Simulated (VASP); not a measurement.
Here is a VASP 6.6.1 calculation.

INCAR

```
SYSTEM = InSb
PREC = Accurate
ENCUT = 500
EDIFF = 1E-6
ISMEAR = 0
SIGMA = 0.001
LREAL = .False.
LASPH = .True.
NELM = 120
ALGO = Normal
ISIF = 2
LWAVE = .False.
LCHARG = .True.
GGA = PS
LELF = .True.
LVHAR = .True.
NBANDS = 16
GGA_COMPAT = .False.
```

File KPOINTS:

```
Automatic mesh
0
Gamma
  4 4 4
  0 0 0
```

The input POSCAR:

```
InSb
1.0
    0.0000000000      3.2795130034      3.2795130034
    3.2795130034      0.0000000000      3.2795130034
    3.2795130034      3.2795130034      0.0000000000
In Sb
1 1
Direct
    0.0000000000      0.0000000000      0.0000000000
    0.2500000000      0.2500000000      0.2500000000
```

Potentials or basis: VASP PAW PBE potentials, release 64 (In_d, Sb).

Launch:

```console
$ cat potpaw_PBE.64/In_d/POTCAR potpaw_PBE.64/Sb/POTCAR > POTCAR
$ mpirun -np 1 vasp_std > vasp.out
```

Task: What does it give for the band gap on the k mesh?

Result: Zero (filled and empty bands touch).

Task: Estimate the pressure.

Result: -0.3 GPa.

Caveat: the k points lie up to 0.41 Å⁻¹ apart; semilocal functionals underestimate gaps, and a narrow one can read as zero; the PAW data sets were made with another functional, which shifts forces and pressure a little; spin-orbit coupling is left out, which moves the levels of the heavy elements.

The PBEsol single point behind this (2 atoms in its input) took 14 s of wall time on one MPI rank of Intel Xeon 8481C. The host was shared, so the time is rough.
